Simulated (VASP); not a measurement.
# SnS2 (P-3m1) in VASP: further runs

SnS2 is run at these levels: PBE+D3(BJ), PBE0; tasks: single point.

All numbers are computed with VASP 6.6.1; they aren't measurements. Logs are shortened: lines on timing, memory, paths and dates and some standing lists are left out, and cuts for length are marked.

## (1) The cell of the first run

It takes space group P-3m1 (No. 164, trigonal). Conventional cell: a = 3.669 Å, b = 3.669 Å, c = 5.810 Å, α = 90.00°, β = 90.00°, γ = 120.00°. Within 3.4 Å of Sn (site symmetry -3m) lie 6 S at 2.58 Å. Within 3.4 Å of S (site symmetry 3m) lie 3 Sn at 2.58 Å.

## (2) Single point, PBE+D3(BJ)

File INCAR:

```
SYSTEM = SnS2
PREC = Accurate
ENCUT = 500
EDIFF = 1E-6
ISMEAR = 0
SIGMA = 0.02
LREAL = .False.
LASPH = .True.
NELM = 120
ALGO = Normal
ISIF = 2
LWAVE = .False.
LCHARG = .False.
GGA = PE
IVDW = 12
NBANDS = 20
GGA_COMPAT = .False.
```

File KPOINTS:

```
Automatic mesh
0
Gamma
  6 6 4
  0 0 0
```

File POSCAR:

```
SnS2
1.0
    3.6686266260      0.0000000000      0.0000000000
   -1.8343133130      3.1771238551      0.0000000000
    0.0000000000      0.0000000000      5.8096313440
Sn S
1 2
Direct
    0.0000000000      0.0000000000      0.0000000000
    0.3333333333      0.6666666667      0.2544694052
    0.6666666667      0.3333333333      0.7455305948
```

Potentials or basis: VASP PAW PBE potentials, release 64 (Sn_d, S).

Command:

```
> cat potpaw_PBE.64/Sn_d/POTCAR potpaw_PBE.64/S/POTCAR > POTCAR
> mpirun -np 1 vasp_std > vasp.out
```

OUTCAR:

```text
SYSTEM = SnS2
   PREC = Accurate
   ENCUT = 500
   EDIFF = 1E-6
   ISMEAR = 0
   LREAL = .False.
   LASPH = .True.
   NELM = 120
   ISIF = 2
   GGA = PE
   IVDW = 12
 IVDW          = 12

 ion  position               nearest neighbor table
   1  0.000  0.000  0.000-   2 2.58   3 2.58   2 2.58   3 2.58   3 2.58   2 2.58
   2  0.333  0.667  0.254-   1 2.58   1 2.58   1 2.58
   3  0.667  0.333  0.746-   1 2.58   1 2.58   1 2.58

  LATTYP: Found a hexagonal cell.
 ALAT       =     3.6686266260
 C/A-ratio  =     1.5835984242

  Lattice vectors:

 A1 = (   3.6686266260,   0.0000000000,   0.0000000000)
 A2 = (  -1.8343133130,   3.1771238551,   0.0000000000)
 A3 = (   0.0000000000,   0.0000000000,   5.8096313440)

Analysis of symmetry for initial positions (statically):
=====================================================================
 Subroutine PRICEL returns:
 Original cell was already a primitive cell.

 Routine SETGRP: Setting up the symmetry group for a
 hexagonal supercell.

 Subroutine GETGRP returns: Found 12 space group operations
 (whereof 12 operations were pure point group operations)
 out of a pool of 24 trial point group operations.

The static configuration has the point symmetry D_3d.

Analysis of symmetry for dynamics (positions and initial velocities):
=====================================================================
 Subroutine PRICEL returns:
 Original cell was already a primitive cell.

 Routine SETGRP: Setting up the symmetry group for a
 hexagonal supercell.

 Subroutine GETGRP returns: Found 12 space group operations
 (whereof 12 operations were pure point group operations)
 out of a pool of 24 trial point group operations.

The dynamic configuration has the point symmetry D_3d.

 Subroutine INISYM returns: Found 12 space group operations
 (whereof 12 operations are pure point group operations),
 and found     1 'primitive' translations

----------------------------------------------------------------------------------------

                                     Primitive cell

  volume of cell :      67.7152

  direct lattice vectors                    reciprocal lattice vectors
     3.668626626  0.000000000  0.000000000     0.272581569  0.157375042  0.000000000
    -1.834313313  3.177123855  0.000000000     0.000000000  0.314750084  0.000000000
     0.000000000  0.000000000  5.809631344     0.000000000  0.000000000  0.172127961

  length of vectors
     3.668626626  3.668626626  5.809631344     0.314750084  0.314750084  0.172127961

  position of ions in fractional coordinates (direct lattice)
     0.000000000  0.000000000  0.000000000
     0.333333333  0.666666667  0.254469405
     0.666666667  0.333333333  0.745530595

  ion indices of the primitive-cell ions
   primitive index   ion index
                 1           1
                 2           2
                 3           3

----------------------------------------------------------------------------------------

 KPOINTS: Automatic mesh

Automatic generation of k-mesh.
 Grid dimensions read from file:
 generate k-points for:    6    6    4

 Generating k-lattice:

  Cartesian coordinates                     Fractional coordinates (reciprocal lattice)
     0.045430261  0.026229174  0.000000000     0.166666667 -0.000000000  0.000000000
     0.000000000  0.052458347  0.000000000     0.000000000  0.166666667  0.000000000
     0.000000000  0.000000000  0.043031990     0.000000000  0.000000000  0.250000000

  Length of vectors
     0.052458347  0.052458347  0.043031990

  Shift w.r.t. Gamma in fractional coordinates (k-lattice)
     0.000000000  0.000000000  0.000000000

 Subroutine IBZKPT returns following result:
 ===========================================

 Found     24 irreducible k-points:

 Following reciprocal coordinates:
            Coordinates               Weight
  0.000000  0.000000  0.000000      1.000000
  0.166667  0.000000  0.000000      6.000000
  0.333333 -0.000000  0.000000      6.000000
  0.500000 -0.000000  0.000000      3.000000
  0.166667  0.166667  0.000000      6.000000
  0.333333  0.166667  0.000000     12.000000
[... 16 lines left out ...]
  0.333333  0.166667  0.500000     12.000000
  0.333333  0.333333  0.500000      2.000000
   k-points           NKPTS =     24   k-points in BZ     NKDIM =     24   number of bands    NBANDS=     20
   number of dos      NEDOS =    301   number of ions     NIONS =      3
   total plane-waves  NPLWV =  32928
   dimension x,y,z NGX =    28 NGY =   28 NGZ =   42
   dimension x,y,z NGXF=    56 NGYF=   56 NGZF=   84
   ions per type =               1   2
   NGX,Y,Z   is equivalent  to a cutoff of  12.69, 12.69, 12.02 a.u.
   NGXF,Y,Z  is equivalent  to a cutoff of  25.38, 25.38, 24.04 a.u.
 SYSTEM =  SnS2
   PREC   = accura    normal or accurate (medium, high low for compatibility)
   ISTART =      0    job   : 0-new  1-cont  2-samecut
   ICHARG =      2    charge: 1-file 2-atom 10-const
   ISPIN  =      1    spin polarized calculation?
   LNONCOLLINEAR =      F non collinear calculations
   LSORBIT =      F    spin-orbit coupling
   LASPH  =      T    aspherical Exc in radial PAW
   ENCUT  =  500.0 eV  36.75 Ry    6.06 a.u.   6.69  6.69 10.59*2*pi/ulx,y,z
   NELM   =    120;   NELMIN=  2; NELMDL= -5     # of ELM steps
   EDIFF  = 0.1E-05   stopping-criterion for ELM
   LREAL  =      F    real-space projection
   EDIFFG = 0.1E-04   stopping-criterion for IOM
   NSW    =      0    number of steps for IOM
   IBRION =     -1    ionic relax: 0-MD 1-quasi-New 2-CG
   NFREE  =      0    steps in history (QN), initial steepest desc. (CG)
   ISIF   =      2    stress and relaxation
   ISYM   =      2    0-nonsym 1-usesym 2-fastsym
   POTIM  = 0.5000    time-step for ionic-motion
   TEBEG  =    0.0;   TEEND  =   0.0 temperature during run
   PSTRESS=    0.0 pullay stress
   NELECT =      26.0000    total number of electrons
   NUPDOWN=      -1.0000    fix difference up-down
   EMIN   =  10.00;   EMAX   =-10.00  energy-range for DOS
   EFERMI =   0.00;   METHOD = LEGACY
   ISMEAR =     0;   SIGMA  =   0.02  broadening in eV -4-tet -1-fermi 0-gaus
   EFERMI_NEDOS =   21; number of points for ismear=-14 and -15
   IALGO  =     38    algorithm
   IMIX   =      4    mixing-type and parameters
     AMIX     =   0.40;   BMIX     =  1.00
     AMIX_MAG =   1.60;   BMIX_MAG =  1.00
  volume/ion in A,a.u.               =      22.57       152.32
  Fermi-wavevector in a.u.,A,eV,Ry     =   1.189882  2.248551 19.263387  1.415819
  Thomas-Fermi vector in A             =   2.325979
   LORBIT       =      0    0 simple, 1 ext, 2 COOP (PROOUT), +10 PAW based schemes
   GGA     = PE    functional components
   LHFCALC =     F    Hartree Fock is set to
   AEXX    =    0.0000 exact exchange contribution
   IVDW    =    12    specifies the selected vdW correction
   LEPSILON=     F    determine dielectric tensor
   LRPA    =     F    only Hartree local field effects (RPA)
 non-spin polarized calculation
 Gauss-broadening in eV      SIGMA  =   0.02
  energy-cutoff  :      500.00
  volume of cell :       67.72
 maximum number of plane-waves:      1743
 NGX is ok and might be reduce to    28

 number of electron      25.9999997 magnetization

 Free energy of the ion-electron system (eV)
  ---------------------------------------------------
  ext. energy  EPLUGINS =         0.00000000
  ---------------------------------------------------
  free energy    TOTEN  =       -13.14863919 eV

  energy without entropy =      -13.14863919  energy(sigma->0) =      -13.14863919

 E-fermi :   4.9610     XC(G=0):  -9.6592

 val. band max:        4.8267738459   @ k =   0.0000   0.0000   0.0000
 cond. band min:       6.1683571127   @ k =   0.5000  -0.0000   0.2500
 fundamental gap:      1.3415832667
 Fermi energy:         4.9610229708

 k-point     1 :       0.0000    0.0000    0.0000
  band No.  band energies     occupation
      1     -16.1975      2.00000
      2     -16.1975      2.00000
      3     -16.1593      2.00000
      4     -16.1328      2.00000
      5     -16.1328      2.00000
      6      -8.9766      2.00000
[... 12 lines left out ...]
     19      14.3013      0.00000
     20      14.3013      0.00000

 k-point     2 :       0.1667    0.0000    0.0000
  band No.  band energies     occupation
      1     -16.2138      2.00000
      2     -16.1836      2.00000
      3     -16.1495      2.00000
      4     -16.1403      2.00000
      5     -16.1309      2.00000
      6      -8.6749      2.00000
[... 12 lines left out ...]
     19      13.6587      0.00000
     20      14.5266      0.00000

 k-point     3 :       0.3333   -0.0000    0.0000
  band No.  band energies     occupation
      1     -16.2518      2.00000
      2     -16.1686      2.00000
      3     -16.1616      2.00000
      4     -16.1179      2.00000
      5     -16.1138      2.00000
      6      -7.8543      2.00000
[... 12 lines left out ...]
     19      14.0830      0.00000
     20      15.3817      0.00000

 k-point     4 :       0.5000   -0.0000    0.0000
  band No.  band energies     occupation
      1     -16.2717      2.00000
      2     -16.1689      2.00000
      3     -16.1672      2.00000
      4     -16.1045      2.00000
      5     -16.0990      2.00000
      6      -7.1104      2.00000
[... 12 lines left out ...]
     19      15.2158      0.00000
     20      15.9723      0.00000

 k-point     5 :       0.1667    0.1667    0.0000
  band No.  band energies     occupation
      1     -16.2322      2.00000
      2     -16.1802      2.00000
      3     -16.1499      2.00000
      4     -16.1383      2.00000
      5     -16.1145      2.00000
      6      -8.1069      2.00000
[... 12 lines left out ...]
     19      12.3315      0.00000
     20      15.5936      0.00000
[... 353 lines left out ...]
      6      -6.9888      2.00000
[... 12 lines left out ...]
     19      15.4249      0.00000
     20      16.4680      0.00000

 k-point    22 :       0.1667    0.1667    0.5000
  band No.  band energies     occupation
      1     -16.2324      2.00000
      2     -16.1803      2.00000
      3     -16.1500      2.00000
      4     -16.1382      2.00000
      5     -16.1144      2.00000
      6      -7.9152      2.00000
[... 12 lines left out ...]
     19      13.4003      0.00000
     20      14.4794      0.00000

 k-point    23 :       0.3333    0.1667    0.5000
  band No.  band energies     occupation
      1     -16.2513      2.00000
      2     -16.1832      2.00000
      3     -16.1563      2.00000
      4     -16.1192      2.00000
      5     -16.1025      2.00000
      6      -7.0676      2.00000
[... 12 lines left out ...]
     19      13.9631      0.00000
     20      15.0305      0.00000

 k-point    24 :       0.3333    0.3333    0.5000
  band No.  band energies     occupation
      1     -16.2194      2.00000
      2     -16.2194      2.00000
      3     -16.1316      2.00000
      4     -16.1316      2.00000
      5     -16.1105      2.00000
      6      -6.5411      2.00000
[... 12 lines left out ...]
     19      14.4088      0.00000
     20      14.4161      0.00000

------------------------ aborting loop because EDIFF is reached ----------------------------------------

 Edisp (eV)   -0.98425

 E8    (eV) :    -0.4022

  FORCE on cell =-STRESS in cart. coord.  units (eV):
  Direction    XX          YY          ZZ          XY          YZ          ZX
  --------------------------------------------------------------------------------------
  -------------------------------------------------------------------------------------
  Total      -0.01472    -0.01472    -0.05194     0.00000     0.00000     0.00000
  in kB      -0.34832    -0.34832    -1.22882     0.00000     0.00000     0.00000
  external pressure =       -0.64 kB  Pullay stress =        0.00 kB

 VOLUME and BASIS-vectors are now :
 -----------------------------------------------------------------------------
  energy-cutoff  :      500.00
  volume of cell :       67.72
      direct lattice vectors                 reciprocal lattice vectors
     3.668626626  0.000000000  0.000000000     0.272581569  0.157375042  0.000000000
    -1.834313313  3.177123855  0.000000000     0.000000000  0.314750084  0.000000000
     0.000000000  0.000000000  5.809631344     0.000000000  0.000000000  0.172127961

 POSITION                                       TOTAL-FORCE (eV/Angst)
 -----------------------------------------------------------------------------------
      0.00000      0.00000      0.00000         0.000000      0.000000      0.000000
     -0.00000      2.11808      1.47837         0.000000     -0.000000     -0.010375
      1.83431      1.05904      4.33126        -0.000000      0.000000      0.010375
 -----------------------------------------------------------------------------------
    total drift:                                0.000000      0.000000      0.000000

  FREE ENERGIE OF THE ION-ELECTRON SYSTEM (eV)
  ---------------------------------------------------
  free  energy   TOTEN  =       -14.1328866763 eV

  energy  without entropy=      -14.1328866763  energy(sigma->0) =      -14.13288668
```

It took 21 s on 1 thread of AMD EPYC 7R13 (Zen 3), shared host; peak memory 0.16 GiB.

Results:

```
Free energy                : -14.1329 eV
Pressure                   : -0.1 GPa
Largest force              : 0.010 eV/Å
Band gap on the k mesh     : 1.34 eV (least direct gap 1.74 eV)
Dispersion energy per atom : -0.328 eV
```

Forces on the atoms (eV/Å):
```
Sn   0.000  0.000  0.000
S    0.000  0.000 -0.010
S    0.000  0.000  0.010
```

Caveat: spin-orbit coupling is left out, which moves the levels of the heavy elements. A k mesh can miss the band edges.

[end of part 1 of 2]
